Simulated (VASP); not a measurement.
Wanted: the native input for a VASP 6.6.1 run.

```
Task                   : single point
Functional             : r2SCAN
Potentials or basis    : VASP PAW PBE potentials, release 64 (Fe)
Cutoff                 : 520 eV
k mesh                 : 17 × 17 × 17
Occupations            : fermi-dirac, width 0.1 eV
Spin                   : no spin polarisation
Dipole correction      : no
Further INCAR settings : ALGO = Normal; EDIFF = 1e-07; NBANDS = 10
```

The system is Fe.

```xyz
1
Lattice="-1.3979 1.3979 1.3979 1.3979 -1.3979 1.3979 1.3979 1.3979 -1.3979" Properties=species:S:1:pos:R:3 pbc="T T T"
Fe    0.0000    0.0000    0.0000
```

The input as run:

POSCAR

```
Fe
1.0
   -1.3979000176      1.3979000176      1.3979000176
    1.3979000176     -1.3979000176      1.3979000176
    1.3979000176      1.3979000176     -1.3979000176
Fe
1
Direct
    0.0000000000      0.0000000000      0.0000000000
```

INCAR.step1

```
ALGO     = Normal         # electronic algorithm
EDIFF    = 1E-4           # SCF threshold, eV
ENCUT    = 520            # plane-wave cutoff, eV
GGA      = PE             # functional
ISMEAR   = -1             # smearing method
LASPH    = True           # aspherical terms in the spheres
LCHARG   = False          # write CHGCAR
LREAL    = False          # projectors in reciprocal space
LWAVE    = True           # write WAVECAR
NBANDS   = 10             # bands
NELM     = 80             # most SCF steps
PREC     = Accurate       # precision mode
SIGMA    = 0.1            # smearing width, eV
```

INCAR.step2

```
ALGO     = Normal         # electronic algorithm
EDIFF    = 1E-7           # SCF threshold, eV
ENCUT    = 520            # plane-wave cutoff, eV
ISIF     = 2              # what is computed and relaxed
ISMEAR   = -1             # smearing method
ISTART   = 1            
LASPH    = True           # aspherical terms in the spheres
LCHARG   = False          # write CHGCAR
LMIXTAU  = True         
LREAL    = False          # projectors in reciprocal space
LWAVE    = False          # write WAVECAR
METAGGA  = R2SCAN         # meta-GGA
NBANDS   = 10             # bands
NELM     = 80             # most SCF steps
PREC     = Accurate       # precision mode
SIGMA    = 0.1            # smearing width, eV
```

KPOINTS

```
k-points
0
Gamma
  17 17 17
```

Potentials or basis: VASP PAW PBE potentials, release 64 (Fe).

Command:

```sh
$ cat potpaw_PBE.64/Fe/POTCAR > POTCAR
$ cp INCAR.step1 INCAR
$ mpirun -np 1 vasp_std > vasp.out
$ cp INCAR.step2 INCAR
$ mpirun -np 1 vasp_std > vasp.out
```

It gave:

The pressure is -17.2 GPa. The band gap on the k mesh is zero (band 4 reaches 7.01 eV, above the bottom of band 5 at 5.08 eV).

Caveat: the PAW data sets were made with another functional, which shifts forces and pressure a little; the run has no spin polarisation.

It took 2.1 min on 1 thread of AMD EPYC 7R13 (shared host), peak memory 0.1 GiB.
